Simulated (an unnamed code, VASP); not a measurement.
## Si in VASP and in the unnamed code

INCAR

```
ALGO = Normal
DIPOL = 0.5 0.5 0.500
EDIFF = 1E-7
ENCUT = 520
GGA = PE
IDIPOL = 3
ISIF = 2
ISMEAR = 0
LASPH = T
LCHARG = F
LDIPOL = T
LREAL = F
LWAVE = F
NBANDS = 11
NELM = 80
PREC = Accurate
SIGMA = 0.1
```

Contents of KPOINTS:

```
k-points
0
Gamma
  15 15 1
```

The input POSCAR:

```
Si
1.0
    3.8130000000      0.0000000000      0.0000000000
   -1.9065000000      3.3021548646      0.0000000000
    0.0000000000      0.0000000000     28.0000000000
Si
2
Direct
    0.3333333333      0.6666666667      0.5025535714
    0.6666666667      0.3333333333      0.4974464286
```

Input for the unnamed code:

```yaml
crystal:
  lattice:
    - [3.813, 0.0, 0.0]
    - [-1.9065, 3.3021548646, 0.0]
    - [0.0, 0.0, 28.0]
  atoms:
    - { symbol: Si, position: [0.3333333333, 0.6666666667, 0.5025535714] }
    - { symbol: Si, position: [0.6666666667, 0.3333333333, 0.4974464286] }
  periodic: [true, true, false]
basis:
  ecutwfc: 420
kpoints:
  mp_grid: { grid: [15, 15, 1] }
hamiltonian:
  xc: pbe
  pseudopotentials: { kind: paw, paw: { folder: soft_1 } }
scf:
  occupations: { method: gaussian, width: 0.1 }
output:
  forces: true
  stress: true
  eigenvalues: true
```

Alike in both runs: task single point; functional PBE; k mesh 15 × 15 × 1; occupations gaussian, width 0.1 eV; no spin polarisation.

|  | VASP | unnamed code |
| --- | --- | --- |
| version | VASP 6.6.1 | unnamed code |
| potentials or method | VASP PAW PBE potentials, release 64 (Si) | scalar-relativistic, plane waves, PAW |
| plane-wave cutoff (eV) | 520 | 420 |
| valence electrons in the cell | 8 | 8 |

```tsv
	VASP	unnamed code	unnamed code less VASP
gap on the k mesh at the Fermi level (eV)	none	none	-
rms of the force components (eV/Å)	0.097	0.097	+0.0003
```

Atom by atom the forces differ by 0.000 eV/Å (rms over components). A gap of «none» marks a metal or a gap that the smearing closes.

Run times:

|  | VASP | unnamed code |
| --- | --- | --- |
| wall time | not given | 6 s |
| run on | 1 core | 1 thread |
| processor | AMD EPYC 9R45 (Zen 5) | Arm Neoverse V1 |
| launch command | `mpirun -np 1 vasp_std > vasp.out` | `dft run input.yaml --threads 1 --pin off --max-ram 3072MiB --backend cpu --events-out ev --progress --plain --runs-dir out` |

Each run was timed once on a shared host, so it is rough. A time includes anything else that the run computed. The unnamed code was a development build. These times show the scale of the cost.
